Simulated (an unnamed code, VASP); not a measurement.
SiN: VASP beside the unnamed code

```
CELL_PARAMETERS angstrom
1.44658 0.83518 3.39285
-1.44658 0.83518 3.39285
0.00000 -1.67036 3.39285
ATOMIC_POSITIONS crystal
Si 0.40405 0.40405 0.40405
N 0.00706 0.00706 0.00706
```

Alike in both runs: functional PBE; k mesh 7 × 7 × 7; occupations gaussian, width 0.2 eV; no spin polarisation.

The unnamed code relaxed the structure, and its values are those at the end. VASP's run is a single point on that final structure, the one shown.

```csv
,VASP,unnamed code
version,VASP 6.6.1,unnamed code
potentials or method,"VASP PAW PBE potentials, release 64 (Si, N), cutoff 600 eV","scalar-relativistic, plane waves, PAW"
valence electrons in the cell,9,9
```

```tsv
	VASP	unnamed code	unnamed code less VASP
gap on the k mesh at the Fermi level (eV)	none	none	-
pressure (GPa)	0.1	0.3	+0.20
rms of the force components (eV/Å)	0.026	0.018	-0.0082
```

A gap of «none» marks a metal or a gap that the smearing closes. The functional is the same, so the differences come from potentials, cutoffs and numerics.

The k mesh is coarse, so the values compare programs but aren't converged.

How long it took:

- unnamed code: 33 s of wall time on 1 thread of an AMD EPYC (Zen 3), started by `dft run input.yaml --threads 1 --pin off --max-ram 2560MiB --backend cpu --events-out ev --progress --plain --runs-dir out`.

Each time is that of a single run on a host shared with other jobs, which can slow it. The unnamed code's time covers its whole relaxation, of 8 steps. The unnamed code was a development build. These times show the scale of the cost.
